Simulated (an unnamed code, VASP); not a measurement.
**Two plane-wave programs on BP**

```
B P
1.0
     0.00000    2.50771    2.50771
     2.50771    0.00000    2.50771
     2.50771    2.50771    0.00000
B P
1 1
Direct
  0.00000 0.00000 0.00000
  0.25000 0.25000 0.25000
```

Alike in both runs: task relaxation of cell and atoms; functional PBE; k mesh 8 × 8 × 8; occupations gaussian, width 0.1 eV; no spin polarisation.

```csv
,VASP,unnamed code
version,VASP 6.6.1,unnamed code
potentials or method,"VASP PAW PBE potentials, release 64 (B, P), cutoff 600 eV","scalar-relativistic, plane waves, PAW"
valence electrons in the cell,8,8
```

|  | VASP | unnamed code | unnamed code less VASP |
| --- | --- | --- | --- |
| gap on the k mesh at the Fermi level, each at its own relaxed structure (eV) | 1.28 | 1.28 | +0.008 |
| relaxed volume (Å³/atom) | 11.75 | 11.79 | +0.042 |
| relaxed cell length with the largest relative difference (Å) | 3.215 | 3.219 | +0.0038 |

Noted on VASP's run: the volume moved by over 15 %.

Time and hardware:

- unnamed code: 2 s of wall time on 1 thread of an AMD EPYC 9R45 (Zen 5), started by `dft run input.yaml --threads 1 --pin off --max-ram 2560MiB --backend cpu --events-out ev --progress --plain --runs-dir out`.

Each run was timed once on a shared host, so it is rough. The unnamed code's time covers its whole relaxation, of 5 steps. The unnamed code was a development build.
